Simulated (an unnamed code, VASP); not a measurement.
## InH: VASP beside the unnamed code

```
CELL_PARAMETERS angstrom
0.00000 2.50850 2.50850
2.50850 0.00000 2.50850
2.50850 2.50850 0.00000
ATOMIC_POSITIONS crystal
In 0.00000 0.00000 0.00000
H 0.50000 0.50000 0.50000
```

Alike in both runs: functional PBE; k mesh 6 × 6 × 6; occupations gaussian, width 0.1 eV; no spin polarisation.

The unnamed code relaxed the structure, and its values are those at the end. VASP's run is a single point on that final structure, the one shown.

```csv
,VASP,unnamed code
version,VASP 6.6.1,unnamed code
potentials or method,"VASP PAW PBE potentials, release 64 (In_d, H)","scalar-relativistic, plane waves, PAW"
plane-wave cutoff (eV),520,420
valence electrons in the cell,14,14
```

```csv
,VASP,unnamed code,unnamed code less VASP
gap on the k mesh at the Fermi level (eV),none,none,-
pressure (GPa),-0.1,0.0,+0.06
```

A gap of «none» marks a metal or a gap that the smearing closes. With one functional, cell and mesh, what is left measures potentials, basis and numerics.

The k mesh is coarse, so the values compare programs but aren't converged.

How long it took:

- unnamed code: 4.6 s of wall time on 1 thread of an Arm Neoverse V1, started by `dft run input.yaml --threads 1 --pin off --max-ram 2560MiB --backend cpu --events-out ev --progress --plain --runs-dir out`.

Each time is that of a single run on a shared host, so it is rough. The unnamed code's time covers its whole relaxation, of 7 steps. The unnamed code was a development build.
